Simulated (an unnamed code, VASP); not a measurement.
Given: the input of a run of the unnamed code on AgBr.

Contents of input.yaml:

```yaml
crystal:
  lattice:
    - [0.0, 2.87015, 2.87015]
    - [2.87015, 0.0, 2.87015]
    - [2.87015, 2.87015, 0.0]
  atoms:
    - { symbol: Ag, position: [0.0, 0.0, 0.0] }
    - { symbol: Br, position: [0.5, 0.5, 0.5] }
kpoints:
  mp_grid: { grid: [8, 8, 8] }
scf:
  occupations: { method: gaussian, width: 0.03 }
hamiltonian:
  xc: pbe
  pseudopotentials: { kind: all_electron, lapw: { basis_error: 0.001 } }
output:
  forces: true
  stress: true
  eigenvalues: true
```

Potentials or basis: all-electron LAPW, scalar-relativistic.

Launch:

```console
$ dft run input.yaml --threads 1 --pin off --max-ram 3072MiB --backend cpu --events-out ev --progress --plain --runs-dir out
```

Question: Translate it to VASP 6.6.1. Potentials there: VASP PAW PBE potentials, release 64 (Ag, Br).

Answer: As run (the cutoff follows the program's own potentials):

The input INCAR:

```
PREC     = Accurate       # precision mode
ENCUT    = 500            # plane-wave cutoff, eV
EDIFF    = 1E-6           # SCF threshold, eV
ISMEAR   = 0              # smearing method
SIGMA    = 0.03           # smearing width, eV
LREAL    = False          # projectors in reciprocal space
LASPH    = True           # aspherical terms in the spheres
NELM     = 120            # most SCF steps
ALGO     = Normal         # electronic algorithm
ISIF     = 2              # what is computed and relaxed
LWAVE    = False          # write WAVECAR
LCHARG   = False          # write CHGCAR
GGA      = PE             # functional
NBANDS   = 16             # bands
GGA_COMPAT= False
```

KPOINTS

```
Automatic mesh
0
Gamma
  8 8 8
```

The input POSCAR:

```
AgBr
1.0
    0.0000000000      2.8701500000      2.8701500000
    2.8701500000      0.0000000000      2.8701500000
    2.8701500000      2.8701500000      0.0000000000
Ag Br
1 1
Direct
    0.0000000000      0.0000000000      0.0000000000
    0.5000000000      0.5000000000      0.5000000000
```

Potentials or basis: VASP PAW PBE potentials, release 64 (Ag, Br).

The run is started by

```bash
$ cat potpaw_PBE.64/Ag/POTCAR potpaw_PBE.64/Br/POTCAR > POTCAR
$ mpirun -np 1 vasp_std > vasp.out
```

Both were run:

|  | VASP | unnamed code | unnamed code less VASP |
| --- | --- | --- | --- |
| gap on the k mesh at the Fermi level (eV) | 0.67 | 0.67 | +0.002 |
| least direct gap on the mesh (eV) | 2.61 | 2.61 | +0.002 |
| pressure (GPa) | 2.3 | 2.3 | +0.04 |

The unnamed code ran all-electron here, and VASP with PAW potentials.

Run times:

|  | unnamed code | VASP |
| --- | --- | --- |
| wall time | 4.8 s | not given |
| run on | 1 thread | 1 core |
| processor | Intel Xeon Platinum 8488C (Sapphire Rapids) | Intel Xeon 8259CL |
| launch command | `dft run input.yaml --threads 1 --pin off --max-ram 3072MiB --backend cpu --events-out ev --progress --plain --runs-dir out` | `mpirun -np 1 vasp_std > vasp.out` |

Each run was timed once on a host shared with other jobs, which can slow it. A time includes anything else that the run computed. The unnamed code was a development build.
